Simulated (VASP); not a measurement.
# Si8O14F (a cell with a defect) in VASP: single point with PBE

Aim: the single point of Si8O14F (a cell with a defect) with PBE.

Program: VASP 6.6.1. These are calculated values, not measurements. Logs are shortened: lines on timing, memory, paths and dates and some standing lists are left out, and cuts for length are marked.

## (1) The cell of the first run

The cell holds a defect, 23 atoms: a = 7.030 Å, b = 7.030 Å, c = 6.928 Å, α = 90.00°, β = 90.00°, γ = 90.00°.

## (2) Single point, PBE, collinear spin

Input file INCAR:

```
PREC = Accurate ; ENCUT = 520
EDIFF = 1E-7 ; ISMEAR = 0
SIGMA = 0.05 ; LREAL = Auto
LASPH = T ; NELM = 150
ALGO = Normal ; ISIF = 2
LWAVE = F ; LCHARG = F
ISPIN = 2 ; MAGMOM = 0 0 0 0 0 0 0 0 0 0 0 0 0 0 0 0 0 0 0 0 0 0 1
LORBIT = 11 ; GGA = PE
NBANDS = 82 ; NELECT = 121.0
```

Input file KPOINTS:

```
regular mesh
0
Gamma
  2 2 2
```

Input file POSCAR:

```
Si8O14F
1.0
   -4.9709000000     -4.9709000000      0.0000000000
    4.9709000000     -4.9709000000      0.0000000000
    0.0000000000      0.0000000000      6.9278000000
Si O F
8 14 1
Direct
    0.2037744486      0.5027604244      0.0041608521
    0.0122648678      0.1930260813      0.2370476612
    0.7925711423      0.4695235268      0.4823643821
   -0.0350272916      0.7824612281      0.7606796761
    0.6894889193      0.0086159797      0.0055879798
    0.4997404494      0.7015443321      0.2511930654
    0.3170836004      0.0026056608      0.4868485099
    0.4972942071      0.3132535463      0.7622430054
    0.3215737611      0.5660533676      0.1957567498
    0.9631902763      0.3333646269      0.4244667596
    0.6856479295      0.4285702517      0.6791084317
    0.0537965850      0.6733589368      0.9400845927
    0.6901270096      0.5752538836      0.3095939629
    0.0791811939      0.3145961104      0.0517386367
    0.3386751386      0.4694949016      0.8174117337
    0.8288829222      0.0641472774      0.1839580114
    0.4502014864      0.8229907642      0.4471505935
    0.5604370899      0.1906038905      0.9479188929
    0.4182272035      0.1769463993      0.5892285132
    0.1801730384      0.0509465013      0.3109709117
    0.5538225956      0.8333566338      0.0685638000
    0.8117015209      0.9425761250      0.8097102600
    1.1549219058      0.9124995505      0.6628130181
```

Potentials or basis: VASP PAW PBE potentials, release 64 (Si, O, F).

The run is started by

```console
cat potpaw_PBE.64/Si/POTCAR potpaw_PBE.64/O/POTCAR potpaw_PBE.64/F/POTCAR > POTCAR
mpirun -np 1 vasp_std > vasp.out
```

OUTCAR:

```text
PREC = Accurate
   ENCUT = 520
   EDIFF = 1E-7
   ISMEAR = 0
   LREAL = Auto
   LASPH = T
   NELM = 150
   ISIF = 2
   ISPIN = 2
   LORBIT = 11
   GGA = PE
   NELECT = 121.0

 ion  position               nearest neighbor table
   1  0.204  0.503  0.004-  14 1.62  15 1.62   9 1.63  12 1.66   8 2.97   2 3.03   6 3.03   4 3.09

   2  0.012  0.193  0.237-  14 1.61  16 1.62  20 1.63  10 1.67   3 3.01   1 3.03   7 3.06   5 3.07

   3  0.793  0.470  0.482-  13 1.58  11 1.58  10 1.59   2 3.01   8 3.05   6 3.08
   4  0.965  0.782  0.761-  12 1.59  22 1.59  23 1.75   5 3.03   1 3.09
   5  0.689  0.009  0.006-  21 1.62  18 1.62  16 1.62  22 1.67   4 3.03   8 3.04   6 3.06   2 3.07

   6  0.500  0.702  0.251-  21 1.61   9 1.62  17 1.64  13 1.66   7 2.97   1 3.03   5 3.06   3 3.08

   7  0.317  0.003  0.487-  19 1.58  20 1.59  17 1.60  23 1.79   6 2.97   2 3.06
   8  0.497  0.313  0.762-  18 1.61  15 1.61  19 1.63  11 1.66   1 2.97   5 3.04   3 3.05
   9  0.322  0.566  0.196-   6 1.62   1 1.63
  10  0.963  0.333  0.424-   3 1.59   2 1.67
  11  0.686  0.429  0.679-   3 1.58   8 1.66
  12  0.054  0.673  0.940-   4 1.59   1 1.66
  13  0.690  0.575  0.310-   3 1.58   6 1.66
  14  0.079  0.315  0.052-   2 1.61   1 1.62
  15  0.339  0.469  0.817-   8 1.61   1 1.62
  16  0.829  0.064  0.184-   2 1.62   5 1.62
  17  0.450  0.823  0.447-   7 1.60   6 1.64
  18  0.560  0.191  0.948-   8 1.61   5 1.62
  19  0.418  0.177  0.589-   7 1.58   8 1.63
  20  0.180  0.051  0.311-   7 1.59   2 1.63
  21  0.554  0.833  0.069-   6 1.61   5 1.62
  22  0.812  0.943  0.810-   4 1.59   5 1.67
  23  0.155  0.912  0.663-   4 1.75   7 1.79

  LATTYP: Found a simple tetragonal cell.
 ALAT       =     7.0299141972
 C/A-ratio  =     0.9854743324

  Lattice vectors:

 A1 = (  -4.9709000000,  -4.9709000000,   0.0000000000)
 A2 = (   4.9709000000,  -4.9709000000,   0.0000000000)
 A3 = (   0.0000000000,   0.0000000000,   6.9278000000)

Analysis of symmetry for initial positions (statically):
=====================================================================
 Subroutine PRICEL returns:
 Original cell was already a primitive cell.

 Routine SETGRP: Setting up the symmetry group for a
 simple tetragonal supercell.

 Subroutine GETGRP returns: Found  1 space group operations
 (whereof  1 operations were pure point group operations)
 out of a pool of 16 trial point group operations.

The static configuration has the point symmetry C_1 .

Analysis of symmetry for dynamics (positions and initial velocities):
=====================================================================
 Subroutine PRICEL returns:
 Original cell was already a primitive cell.

 Routine SETGRP: Setting up the symmetry group for a
 simple tetragonal supercell.

 Subroutine GETGRP returns: Found  1 space group operations
 (whereof  1 operations were pure point group operations)
 out of a pool of 16 trial point group operations.

The dynamic configuration has the point symmetry C_1 .

Analysis of structural, dynamic, and magnetic symmetry:
=====================================================================
 Subroutine PRICEL returns:
 Original cell was already a primitive cell.

 Routine SETGRP: Setting up the symmetry group for a
 simple tetragonal supercell.

 Subroutine GETGRP returns: Found  1 space group operations
 (whereof  1 operations were pure point group operations)
 out of a pool of 16 trial point group operations.

The overall configuration has the point symmetry C_1 .

 Subroutine INISYM returns: Found  1 space group operations
 (whereof  1 operations are pure point group operations),
 and found     1 'primitive' translations

----------------------------------------------------------------------------------------

                                     Primitive cell

  volume of cell :     342.3698

  direct lattice vectors                    reciprocal lattice vectors
    -4.970900000 -4.970900000  0.000000000    -0.100585407 -0.100585407  0.000000000
     4.970900000 -4.970900000  0.000000000     0.100585407 -0.100585407  0.000000000
     0.000000000  0.000000000  6.927800000     0.000000000  0.000000000  0.144345968
[... 93 lines left out ...]
   total plane-waves  NPLWV = 157464
   dimension x,y,z NGX =    54 NGY =   54 NGZ =   54
   dimension x,y,z NGXF=   108 NGYF=  108 NGZF=  108
   ions per type =               8  14   1
   NGX,Y,Z   is equivalent  to a cutoff of  12.77, 12.77, 12.96 a.u.
   NGXF,Y,Z  is equivalent  to a cutoff of  25.54, 25.54, 25.92 a.u.
 SYSTEM =  unknown system
   PREC   = accura    normal or accurate (medium, high low for compatibility)
   ISTART =      0    job   : 0-new  1-cont  2-samecut
   ICHARG =      2    charge: 1-file 2-atom 10-const
   ISPIN  =      2    spin polarized calculation?
   LNONCOLLINEAR =      F non collinear calculations
   LSORBIT =      F    spin-orbit coupling
   LASPH  =      T    aspherical Exc in radial PAW
   ENCUT  =  520.0 eV  38.22 Ry    6.18 a.u.  13.07 13.07 12.88*2*pi/ulx,y,z
   NELM   =    150;   NELMIN=  2; NELMDL= -5     # of ELM steps
   EDIFF  = 0.1E-06   stopping-criterion for ELM
   LREAL  =      T    real-space projection
   EDIFFG = 0.1E-05   stopping-criterion for IOM
   NSW    =      0    number of steps for IOM
   IBRION =     -1    ionic relax: 0-MD 1-quasi-New 2-CG
   NFREE  =      0    steps in history (QN), initial steepest desc. (CG)
   ISIF   =      2    stress and relaxation
   ISYM   =      2    0-nonsym 1-usesym 2-fastsym
   POTIM  = 0.5000    time-step for ionic-motion
   TEBEG  =    0.0;   TEEND  =   0.0 temperature during run
   PSTRESS=    0.0 pullay stress
   NELECT =     121.0000    total number of electrons
   NUPDOWN=      -1.0000    fix difference up-down
   EMIN   =  10.00;   EMAX   =-10.00  energy-range for DOS
   EFERMI =   0.00;   METHOD = LEGACY
   ISMEAR =     0;   SIGMA  =   0.05  broadening in eV -4-tet -1-fermi 0-gaus
   EFERMI_NEDOS =   21; number of points for ismear=-14 and -15
   IALGO  =     38    algorithm
   IMIX   =      4    mixing-type and parameters
     AMIX     =   0.40;   BMIX     =  1.00
     AMIX_MAG =   1.60;   BMIX_MAG =  1.00
  volume/ion in A,a.u.               =      14.89       100.45
  Fermi-wavevector in a.u.,A,eV,Ry     =   1.157457  2.187276 18.227813  1.339706
  Thomas-Fermi vector in A             =   2.294068
   LORBIT       =     11    0 simple, 1 ext, 2 COOP (PROOUT), +10 PAW based schemes
   GGA     = PE    functional components
   LHFCALC =     F    Hartree Fock is set to
   AEXX    =    0.0000 exact exchange contribution
   IVDW    =     0    specifies the selected vdW correction
   LEPSILON=     F    determine dielectric tensor
   LRPA    =     F    only Hartree local field effects (RPA)
 spin polarized calculation
 Gauss-broadening in eV      SIGMA  =   0.05
  energy-cutoff  :      520.00
  volume of cell :      342.37
 maximum number of plane-waves:      9256
 NGX is ok and might be reduce to    54

 number of electron     120.9999975 magnetization       1.0000304

 Free energy of the ion-electron system (eV)
  ---------------------------------------------------
  ext. energy  EPLUGINS =         0.00000000
  ---------------------------------------------------
  free energy    TOTEN  =      -178.75295879 eV

  energy without entropy =     -178.75295879  energy(sigma->0) =     -178.75295879

 E-fermi :   0.6912     XC(G=0):  -8.2375

 val. band max:        0.4677097666   @ k =   0.0000   0.0000   0.5000
 cond. band min:       1.7813210808   @ k =   0.0000   0.0000   0.0000
 fundamental gap:      1.3136113142
 Fermi energy:         0.6911794137

 spin component 1

 k-point     1 :       0.0000    0.0000    0.0000
  band No.  band energies     occupation
      1     -24.8346      1.00000
      2     -19.3437      1.00000
      3     -18.7752      1.00000
      4     -18.6214      1.00000
      5     -18.5562      1.00000
      6     -18.5513      1.00000
[... 589 lines left out ...]
     71       9.2000      0.00000
     72       9.3266      0.00000
 Fermi energy:         0.6911794137

 spin component 2

 k-point     1 :       0.0000    0.0000    0.0000
  band No.  band energies     occupation
      1     -24.7748      1.00000
      2     -19.3165      1.00000
      3     -18.7013      1.00000
      4     -18.5948      1.00000
      5     -18.5356      1.00000
      6     -18.5338      1.00000
[... 589 lines left out ...]
     71       9.2392      0.00000
     72       9.3758      0.00000
 [bands above 72 left out]

------------------------ aborting loop because EDIFF is reached ----------------------------------------

  FORCE on cell =-STRESS in cart. coord.  units (eV):
  Direction    XX          YY          ZZ          XY          YZ          ZX
  --------------------------------------------------------------------------------------
  -------------------------------------------------------------------------------------
  Total      -10.1083122    -14.4632519    -12.6508529      0.0273565      2.1788654     -0.3772590
  in kB      -47.3035615    -67.6832404    -59.2018117      0.1280195     10.1963700     -1.7654473
  external PRESSURE =     -58.0628712 kB  Pullay stress =       0.0000000 kB

 VOLUME and BASIS-vectors are now :
 -----------------------------------------------------------------------------
  energy-cutoff  :      520.00
  volume of cell :      342.37
      direct lattice vectors                 reciprocal lattice vectors
    -4.970900000 -4.970900000  0.000000000    -0.100585407 -0.100585407  0.000000000
     4.970900000 -4.970900000  0.000000000     0.100585407 -0.100585407  0.000000000
     0.000000000  0.000000000  6.927800000     0.000000000  0.000000000  0.144345968

 POSITION                                       TOTAL-FORCE (eV/Angst)
 -----------------------------------------------------------------------------------
      1.48623     -3.51211      0.02883         0.053249      0.019343      0.002713
      0.89855     -1.02048      1.64222        -0.036934      0.013204     -0.000254
     -1.60584     -6.27375      3.34172        -0.004115     -0.021675      0.023257
     -0.90725     -8.68632      5.26984        -0.003049      0.028583     -0.037561
     -3.38455     -3.47021      0.03871         0.020308      0.008439     -0.015820
      1.00315     -5.97147      1.74022        -0.017843     -0.002454      0.012672
[... 15 lines left out ...]
      0.65056     -8.72034      5.60951         0.053165      0.002400      0.023790
      3.76584     -5.30605      4.59184        -0.019893     -0.029713     -0.030907
 -----------------------------------------------------------------------------------
    total drift:                                0.006895     -0.002921      0.006787

  FREE ENERGIE OF THE ION-ELECTRON SYSTEM (eV)
  ---------------------------------------------------
  free  energy   TOTEN  =      -178.7529587876 eV

  energy  without entropy=     -178.7529587876  energy(sigma->0) =     -178.75295879

 total charge

# of ion       s       p       d       tot
------------------------------------------
    1        0.636   0.963   0.000   1.598
    2        0.634   0.961   0.000   1.595
    3        0.659   0.951   0.000   1.610
    4        0.677   0.848   0.000   1.525
    5        0.634   0.958   0.000   1.591
    6        0.634   0.959   0.000   1.593
[... 15 lines left out ...]
   22        1.555   3.632   0.000   5.186
   23        1.735   4.414   0.000   6.149
--------------------------------------------------
tot         28.593  63.267   0.000  91.861

 magnetization (x)

# of ion       s       p       d       tot
------------------------------------------
    1       -0.000   0.000   0.000  -0.000
    2        0.001   0.001   0.000   0.002
    3        0.009   0.016   0.000   0.026
    4        0.085   0.112   0.000   0.197
    5        0.001   0.003   0.000   0.004
    6        0.000   0.000   0.000   0.000
[... 15 lines left out ...]
   22        0.006   0.045   0.000   0.051
   23        0.004   0.025   0.000   0.029
--------------------------------------------------
tot          0.122   0.362   0.000   0.484
```

Wall time 9.9 min (1 thread of Oxide Virtual Turin-like, shared host); peak memory 0.64 GiB.

What came out:

| Quantity | Value |
| --- | --- |
| Free energy | -178.7530 eV |
| Largest force | 0.063 eV/Å |
| Net moment | 1.00 μB per cell |
| Site moments | Si -0.00, +0.00, +0.03, +0.20 (each value once); O +0.01, +0.02, +0.04, +0.07, +0.00, +0.05 (each value once); F +0.03 μB |
| Valence electrons inside the program's atomic spheres | Si 1.60, 1.59, 1.61, 1.52, 1.58 (each value once); O 5.21, 5.20, 5.22, 5.23, 5.24, 5.19 (each value once); F 6.15 |

Forces on the atoms (eV/Å):
```
Si   0.053  0.019  0.003
Si  -0.037  0.013  0.000
Si  -0.004 -0.022  0.023
Si  -0.003  0.029 -0.038
Si   0.020  0.008 -0.016
Si  -0.018 -0.002  0.013
Si   0.001 -0.015  0.008
Si   0.000 -0.018 -0.013
O    0.001 -0.003 -0.001
O   -0.026 -0.001 -0.020
O    0.005  0.019  0.010
O   -0.057  0.008  0.026
O    0.030  0.005 -0.008
O    0.007 -0.007  0.005
O    0.009 -0.001 -0.005
O   -0.001 -0.006  0.000
O   -0.036  0.009 -0.013
O   -0.003  0.001 -0.009
O    0.002 -0.014  0.033
O    0.027  0.007  0.010
O   -0.004 -0.001  0.000
O    0.053  0.002  0.024
F   -0.020 -0.030 -0.031
```

Caveat: the k points lie up to 0.45 Å⁻¹ apart; the cell carries a net charge on a neutralising background, which shifts energy and pressure; the cell is charged against a uniform background, so pressure and absolute levels hang on convention.
